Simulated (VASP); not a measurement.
Here is a VASP 6.6.1 calculation.

Contents of INCAR:

```
SYSTEM = Ti
PREC = Accurate
ENCUT = 520
EDIFF = 1E-6
ISMEAR = 0
SIGMA = 0.15
LREAL = .FALSE.
LASPH = .TRUE.
NELM = 150
ALGO = Normal
ISIF = 2
LWAVE = .FALSE.
LCHARG = .FALSE.
ISPIN = 2
MAGMOM = 0.375
LORBIT = 11
NUPDOWN = 0.375
LMAXMIX = 4
GGA = CA
NBANDS = 16
```

Contents of KPOINTS:

```
Automatic mesh
0
G
  22 22 22
  0 0 0
```

The input POSCAR:

```
Ti
1.0
    0.0000000000      1.9596931354      1.9596931354
    1.9596931354      0.0000000000      1.9596931354
    1.9596931354      1.9596931354      0.0000000000
Ti
1
Direct
    0.0000000000      0.0000000000      0.0000000000
```

Potentials or basis: VASP PAW LDA potentials, release 64 (Ti_sv).

The run is started by

```sh
$ cat potpaw_LDA.64/Ti_sv/POTCAR > POTCAR
$ mpirun -np 1 vasp_std > vasp.out
```

Predict the pressure.

8.9 GPa.

Caveat: the cell stands under pressure; the total moment is fixed, so each spin has its own Fermi level and the state may be an excited one.

The LDA single point behind this took 51 s (wall time) on one MPI rank of Intel Xeon 6975P-C (Granite Rapids). The host was shared, so the time is rough.
